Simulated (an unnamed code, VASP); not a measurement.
**One calculation of SiC3, two programs**

```
Si C
1.0
     3.57570    0.00000    0.00000
     0.00000    3.57570    0.00000
     0.00000    0.00000    3.40435
Si C
1 3
Direct
  0.50000 0.50000 0.50000
  0.00000 0.00000 0.69876
  0.50000 0.50000 0.00000
  0.00000 0.00000 0.30124
```

Alike in both runs: task relaxation of cell and atoms; functional PBE; k mesh 14 × 14 × 14; occupations gaussian, width 0.1 eV; no spin polarisation.

|  | VASP | unnamed code |
| --- | --- | --- |
| version | VASP 6.6.1 | unnamed code |
| potentials or method | VASP PAW PBE potentials, release 64 (Si, C), cutoff 600 eV | scalar-relativistic, plane waves, PAW |
| valence electrons in the cell | 16 | 16 |

```csv
,VASP,unnamed code,unnamed code less VASP
"gap on the k mesh at the Fermi level, each at its own relaxed structure (eV)",1.04,1.14,+0.101
relaxed volume (Å³/atom),16.67,24.05,+7.378
relaxed length of the cell vector where the two differ most in proportion (Å),4.671,5.610,+0.9388
```

One of these differences is far larger than is usual between the two programs; its cause wasn't traced.

Noted on VASP's run: the volume moved by over 15 %.

How long it took:

- unnamed code: 150 s of wall time on 1 thread of an AMD EPYC 9B45 (Zen 5), started by `dft run input.yaml --threads 1 --pin off --max-ram 2560MiB --backend cpu --events-out ev --progress --plain --runs-dir out`.

Each run was timed once on a host shared with other jobs, which can slow it. The unnamed code's time covers its whole relaxation, of 32 steps. The unnamed code was a development build. These times show the scale of the cost.
